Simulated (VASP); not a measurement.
# MgPb2N2 (C2/m) in VASP: single point with LDA

Aim: the single point of MgPb2N2 with LDA.

Everything below comes from runs of VASP 6.6.1. Logs are shortened: lines on timing, memory, paths and dates and some standing lists are left out, and cuts for length are marked.

### 1 The cell of the first run

Symmetry: C2/m, No. 12, monoclinic system. The conventional cell has a = 5.875 Å, b = 3.392 Å, c = 9.235 Å, α = 90.00°, β = 90.86°, γ = 90.00°. Within 3.1 Å of Mg (site symmetry 2/m) lie 6 N at 2.33 to 2.35 Å. Within 3.1 Å of Pb (site symmetry m) lie 3 N at 2.38 to 2.41 Å. Within 3.4 Å of N (site symmetry m) lie 3 Mg at 2.33 to 2.35 Å and 3 Pb at 2.38 to 2.41 Å and 9 N at 3.19 to 3.39 Å.

### 2 Single point, LDA (strain +0.0150 x Voigt [0, 0, 0, 1, 0, 0])

INCAR

```
PREC = Accurate
ENCUT = 520
EDIFF = 1E-6
ISMEAR = 0
SIGMA = 0.05
LREAL = False
LASPH = True
NELM = 100
ALGO = Normal
ISIF = 2
LWAVE = False
LCHARG = False
GGA = CA
NBANDS = 28
```

KPOINTS

```
regular mesh
0
Gamma
  9 9 4
```

POSCAR

```
MgPb2N2
1.0
    3.3917442120      0.0000000000      0.0000000000
   -1.6958721060      2.9373366507      0.0220300249
    0.0000000000      0.0692622002      9.2349600287
Mg Pb N
1 2 2
Direct
    0.0000000000      0.0000000000      0.0000000000
    0.6666666667      0.3333333333      0.2865500000
    0.3333333333      0.6666666667      0.7134500000
    0.6666666667      0.3333333333      0.8618210000
    0.3333333333      0.6666666667      0.1381790000
```

Potentials or basis: VASP PAW LDA potentials, release 64 (Mg, Pb_d, N).

Launch:

```bash
> cat potpaw_LDA.64/Mg/POTCAR potpaw_LDA.64/Pb_d/POTCAR potpaw_LDA.64/N/POTCAR > POTCAR
> mpirun -np 1 vasp_std > vasp.out
```

OUTCAR:

```text
PREC = Accurate
   ENCUT = 520
   EDIFF = 1E-6
   ISMEAR = 0
   LREAL = False
   LASPH = True
   NELM = 100
   ISIF = 2
   GGA = CA

 ion  position               nearest neighbor table
   1  0.000  0.000  0.000-   4 2.33   5 2.33   4 2.33   5 2.33   4 2.35   5 2.35   3 3.27   2 3.27
                             3 3.30   2 3.30   3 3.30   2 3.30
   2  0.667  0.333  0.287-   5 2.38   5 2.38   5 2.41   1 3.27   1 3.30   1 3.30
   3  0.333  0.667  0.713-   4 2.38   4 2.38   4 2.41   1 3.27   1 3.30   1 3.30
   4  0.667  0.333  0.862-   1 2.33   1 2.33   1 2.35   3 2.38   3 2.38   3 2.41
   5  0.333  0.667  0.138-   1 2.33   1 2.33   1 2.35   2 2.38   2 2.38   2 2.41

  LATTYP: Found a base centered monoclinic cell.
 ALAT       =     5.8748385243
 B/A-ratio  =     0.5773340319
 C/A-ratio  =     1.5719955059
 COS(beta)  =    -0.0149991563

  Lattice vectors:

 A1 = (  -1.6958721060,  -2.9373366507,  -0.0220300249)
 A2 = (   1.6958721060,  -2.9373366507,  -0.0220300249)
 A3 = (   0.0000000000,   0.0692622002,   9.2349600287)

Analysis of symmetry for initial positions (statically):
=====================================================================
 Subroutine PRICEL returns:
 Original cell was already a primitive cell.

 Routine SETGRP: Setting up the symmetry group for a
 base centered monoclinic supercell.

 Subroutine GETGRP returns: Found  4 space group operations
 (whereof  4 operations were pure point group operations)
 out of a pool of  4 trial point group operations.

The static configuration has the point symmetry C_2h.

Analysis of symmetry for dynamics (positions and initial velocities):
=====================================================================
 Subroutine PRICEL returns:
 Original cell was already a primitive cell.

 Routine SETGRP: Setting up the symmetry group for a
 base centered monoclinic supercell.

 Subroutine GETGRP returns: Found  4 space group operations
 (whereof  4 operations were pure point group operations)
 out of a pool of  4 trial point group operations.

The dynamic configuration has the point symmetry C_2h.

 Subroutine INISYM returns: Found  4 space group operations
 (whereof  4 operations are pure point group operations),
 and found     1 'primitive' translations

----------------------------------------------------------------------------------------

                                     Primitive cell

  volume of cell :      91.9999

  direct lattice vectors                    reciprocal lattice vectors
     3.391744212  0.000000000  0.000000000     0.294833554  0.170231807 -0.001276739
    -1.695872106  2.937336651  0.022030025     0.000000000  0.340463615 -0.002553477
     0.000000000  0.069262200  9.234960029     0.000000000 -0.000812177  0.108290263

  length of vectors
     3.391744212  3.391815756  9.235219758     0.340451645  0.340473190  0.108293309

  position of ions in fractional coordinates (direct lattice)
     0.000000000  0.000000000  0.000000000
     0.666666667  0.333333333  0.286550000
     0.333333333  0.666666667  0.713450000
     0.666666667  0.333333333  0.861821000
     0.333333333  0.666666667  0.138179000

  ion indices of the primitive-cell ions
   primitive index   ion index
                 1           1
                 2           2
                 3           3
                 4           4
                 5           5

----------------------------------------------------------------------------------------

 KPOINTS: regular mesh

Automatic generation of k-mesh.
 Grid dimensions read from file:
 generate k-points for:    9    9    4

 Generating k-lattice:

  Cartesian coordinates                     Fractional coordinates (reciprocal lattice)
     0.032759284  0.018914645 -0.000141860     0.111111111  0.000000000  0.000000000
     0.000000000  0.037829291 -0.000283720     0.000000000  0.111111111  0.000000000
     0.000000000 -0.000203044  0.027072566     0.000000000  0.000000000  0.250000000

  Length of vectors
     0.037827961  0.037830354  0.027073327

  Shift w.r.t. Gamma in fractional coordinates (k-lattice)
     0.000000000  0.000000000  0.000000000

 Subroutine IBZKPT returns following result:
 ===========================================

 Found     95 irreducible k-points:

 Following reciprocal coordinates:
            Coordinates               Weight
  0.000000  0.000000  0.000000      1.000000
  0.111111 -0.000000  0.000000      4.000000
  0.222222 -0.000000 -0.000000      4.000000
  0.333333 -0.000000 -0.000000      4.000000
  0.444444 -0.000000 -0.000000      4.000000
  0.000000  0.111111  0.000000      2.000000
[... 16 lines left out ...]
  0.333333  0.333333 -0.000000      2.000000
  0.000000  0.444444 -0.000000      2.000000
 [... further k-points ...]
   k-points           NKPTS =     95   k-points in BZ     NKDIM =     95   number of bands    NBANDS=     28
   number of dos      NEDOS =    301   number of ions     NIONS =      5
   total plane-waves  NPLWV =  54880
   dimension x,y,z NGX =    28 NGY =   28 NGZ =   70
   dimension x,y,z NGXF=    56 NGYF=   56 NGZF=  140
   ions per type =               1   2   2
   NGX,Y,Z   is equivalent  to a cutoff of  13.72, 13.72, 12.60 a.u.
   NGXF,Y,Z  is equivalent  to a cutoff of  27.45, 27.45, 25.20 a.u.
 SYSTEM =  unknown system
   PREC   = accura    normal or accurate (medium, high low for compatibility)
   ISTART =      0    job   : 0-new  1-cont  2-samecut
   ICHARG =      2    charge: 1-file 2-atom 10-const
   ISPIN  =      1    spin polarized calculation?
   LNONCOLLINEAR =      F non collinear calculations
   LSORBIT =      F    spin-orbit coupling
   LASPH  =      T    aspherical Exc in radial PAW
   ENCUT  =  520.0 eV  38.22 Ry    6.18 a.u.   6.31  6.31 17.17*2*pi/ulx,y,z
   NELM   =    100;   NELMIN=  2; NELMDL= -5     # of ELM steps
   EDIFF  = 0.1E-05   stopping-criterion for ELM
   LREAL  =      F    real-space projection
   EDIFFG = 0.1E-04   stopping-criterion for IOM
   NSW    =      0    number of steps for IOM
   IBRION =     -1    ionic relax: 0-MD 1-quasi-New 2-CG
   NFREE  =      0    steps in history (QN), initial steepest desc. (CG)
   ISIF   =      2    stress and relaxation
   ISYM   =      2    0-nonsym 1-usesym 2-fastsym
   POTIM  = 0.5000    time-step for ionic-motion
   TEBEG  =    0.0;   TEEND  =   0.0 temperature during run
   PSTRESS=    0.0 pullay stress
   NELECT =      40.0000    total number of electrons
   NUPDOWN=      -1.0000    fix difference up-down
   EMIN   =  10.00;   EMAX   =-10.00  energy-range for DOS
   EFERMI =   0.00;   METHOD = LEGACY
   ISMEAR =     0;   SIGMA  =   0.05  broadening in eV -4-tet -1-fermi 0-gaus
   EFERMI_NEDOS =   21; number of points for ismear=-14 and -15
   IALGO  =     38    algorithm
   IMIX   =      4    mixing-type and parameters
     AMIX     =   0.40;   BMIX     =  1.00
     AMIX_MAG =   1.60;   BMIX_MAG =  1.00
  volume/ion in A,a.u.               =      18.40       124.17
  Fermi-wavevector in a.u.,A,eV,Ry     =   1.240221  2.343678 20.927770  1.538148
  Thomas-Fermi vector in A             =   2.374671
   LORBIT       =      0    0 simple, 1 ext, 2 COOP (PROOUT), +10 PAW based schemes
   GGA     = CA    functional components
   LHFCALC =     F    Hartree Fock is set to
   AEXX    =    0.0000 exact exchange contribution
   IVDW    =     0    specifies the selected vdW correction
   LEPSILON=     F    determine dielectric tensor
   LRPA    =     F    only Hartree local field effects (RPA)
 non-spin polarized calculation
 Gauss-broadening in eV      SIGMA  =   0.05
  energy-cutoff  :      520.00
  volume of cell :       92.00
 maximum number of plane-waves:      2503
 NGX is ok and might be reduce to    28
   NGX = 13   NGY = 13   NGZ = 35

 number of electron      40.0000000 magnetization

 Free energy of the ion-electron system (eV)
  ---------------------------------------------------
  ext. energy  EPLUGINS =         0.00000000
  ---------------------------------------------------
  free energy    TOTEN  =       -28.75374438 eV

  energy without entropy =      -28.75374438  energy(sigma->0) =      -28.75374438

 E-fermi :   5.6786     XC(G=0): -10.4502

 val. band max:        5.4589737836   @ k =   0.0000   0.0000   0.0000
 cond. band min:       6.0720151642   @ k =   0.0000   0.0000   0.0000
 fundamental gap:      0.6130413806
 Fermi energy:         5.6785871429

 k-point     1 :       0.0000    0.0000    0.0000
  band No.  band energies     occupation
      1     -11.0917      2.00000
      2     -11.0912      2.00000
      3     -11.0909      2.00000
      4     -11.0904      2.00000
      5     -11.0679      2.00000
      6     -11.0623      2.00000
[... 20 lines left out ...]
     27      13.2562      0.00000
     28      14.8564      0.00000

 k-point     2 :       0.1111   -0.0000    0.0000
  band No.  band energies     occupation
      1     -11.1291      2.00000
      2     -11.1268      2.00000
      3     -11.0518      2.00000
      4     -11.0511      2.00000
      5     -11.0288      2.00000
      6     -11.0212      2.00000
[... 20 lines left out ...]
     27      13.0587      0.00000
     28      14.8247      0.00000

 k-point     3 :       0.2222   -0.0000   -0.0000
  band No.  band energies     occupation
      1     -11.2257      2.00000
      2     -11.2185      2.00000
      3     -10.9843      2.00000
      4     -10.9774      2.00000
      5     -10.9509      2.00000
      6     -10.9500      2.00000
[... 20 lines left out ...]
     27      13.1031      0.00000
     28      13.9962      0.00000

 k-point     4 :       0.3333   -0.0000   -0.0000
  band No.  band energies     occupation
      1     -11.3374      2.00000
      2     -11.3293      2.00000
      3     -11.0568      2.00000
      4     -11.0486      2.00000
      5     -10.8648      2.00000
      6     -10.8594      2.00000
[... 578 lines left out ...]
     27      12.7276      0.00000
     28      13.4677      0.00000

 k-point    23 :       0.3333    0.3333   -0.0000
  band No.  band energies     occupation
      1     -11.3012      2.00000
      2     -11.3005      2.00000
      3     -10.9750      2.00000
      4     -10.9597      2.00000
      5     -10.9275      2.00000
      6     -10.9252      2.00000
[... 20 lines left out ...]
     27      12.8863      0.00000
     28      13.1734      0.00000

 k-point    24 :       0.0000    0.4444   -0.0000
  band No.  band energies     occupation
      1     -11.4039      2.00000
      2     -11.4000      2.00000
      3     -11.0962      2.00000
      4     -11.0867      2.00000
      5     -10.8694      2.00000
      6     -10.8609      2.00000
[... 20 lines left out ...]
     27      12.0721      0.00000
     28      13.6750      0.00000

 [... further k-points ...]

------------------------ aborting loop because EDIFF is reached ----------------------------------------

  FORCE on cell =-STRESS in cart. coord.  units (eV):
  Direction    XX          YY          ZZ          XY          YZ          ZX
  --------------------------------------------------------------------------------------
  -------------------------------------------------------------------------------------
  Total       -3.9884193     -3.7354677     -3.1678522      0.0000000     -0.3477338      0.0000000
  in kB      -69.4582736    -65.0531243    -55.1681075      0.0000000     -6.0557799      0.0000000
  external PRESSURE =     -63.2265018 kB  Pullay stress =       0.0000000 kB

 VOLUME and BASIS-vectors are now :
 -----------------------------------------------------------------------------
  energy-cutoff  :      520.00
  volume of cell :       92.00
      direct lattice vectors                 reciprocal lattice vectors
     3.391744212  0.000000000  0.000000000     0.294833554  0.170231807 -0.001276739
    -1.695872106  2.937336651  0.022030025     0.000000000  0.340463615 -0.002553477
     0.000000000  0.069262200  9.234960029     0.000000000 -0.000812177  0.108290263

 POSITION                                       TOTAL-FORCE (eV/Angst)
 -----------------------------------------------------------------------------------
      0.00000      0.00000      0.00000        -0.000000      0.000000      0.000000
      1.69587      0.99896      2.65362         0.000000     -0.070604     -0.542927
     -0.00000      2.00764      6.60337         0.000000      0.070604      0.542927
      1.69587      1.03880      7.96623         0.000000     -0.033161     -0.233705
     -0.00000      1.96780      1.29076        -0.000000      0.033161      0.233705
 -----------------------------------------------------------------------------------
    total drift:                                0.000000     -0.000000     -0.000000

  FREE ENERGIE OF THE ION-ELECTRON SYSTEM (eV)
  ---------------------------------------------------
  free  energy   TOTEN  =       -28.7537443847 eV

  energy  without entropy=      -28.7537443847  energy(sigma->0) =      -28.75374438
```

Run time: 3 min. Hardware: 1 thread of AMD EPYC 9R45 (Zen 5), shared host; peak memory 0.32 GiB.

Results:

```
Free energy            : -28.7537 eV
Pressure               : -6.3 GPa
Largest force          : 0.547 eV/Å
Band gap on the k mesh : 0.61 eV
```

Forces on the atoms (eV/Å):
```
Mg   0.000  0.000  0.000
Pb   0.000 -0.071 -0.543
Pb   0.000  0.071  0.543
N    0.000 -0.033 -0.234
N    0.000  0.033  0.234
```

Caveat: the cell differs from its parent crystal (strain +0.0150 x Voigt [0, 0, 0, 1, 0, 0]); the cell stands under tension; spin-orbit coupling is left out, which moves the levels of the heavy elements. A k mesh can miss the band edges.
